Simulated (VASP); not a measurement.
Input of a VASP 6.6.1 run:

INCAR

```
PREC     = Accurate       # precision mode
ENCUT    = 600            # plane-wave cutoff, eV
EDIFF    = 1E-7           # SCF threshold, eV
ISMEAR   = 0              # smearing method
SIGMA    = 0.1            # smearing width, eV
LREAL    = F              # projectors in reciprocal space
LASPH    = T              # aspherical terms in the spheres
NELM     = 80             # most SCF steps
ALGO     = Fast           # electronic algorithm
ISIF     = 3              # what is computed and relaxed
LWAVE    = F              # write WAVECAR
LCHARG   = F              # write CHGCAR
GGA      = PE             # functional
IBRION   = 2              # ionic algorithm
NSW      = 100            # ionic steps
EDIFFG   = -0.01          # ionic threshold
KPAR     = 4
```

The input KPOINTS:

```
Automatic mesh
0
Gamma
  28 28 28
```

File POSCAR:

```
Pd
1.0
   -1.3410263810      1.3410263810      4.6457111162
    1.3410263810     -1.3410263810      4.6457111162
    1.3410263810      1.3410263810     -4.6457111162
Pd
2
Direct
    0.1387862042      0.1387862042      0.0000000000
    0.8612137958      0.8612137958      0.0000000000
```

Potentials or basis: VASP PAW PBE potentials, release 64 (Pd).

The run is started by

```console
$ cat potpaw_PBE.64/Pd/POTCAR > POTCAR
$ mpirun -np 4 vasp_std > vasp.out
```

(1) Estimate the space group after relaxing (to 0.1 Å).

(2) Estimate the relaxed volume.

Answers

(1) I4/mmm (No. 139).

(2) 16.67 Å³/atom.

The PBE cell relaxation behind this (2 atoms in its input) took 28 min (wall time) on 4 MPI ranks of virtual AMD Turin. The host was shared, so the time is rough.
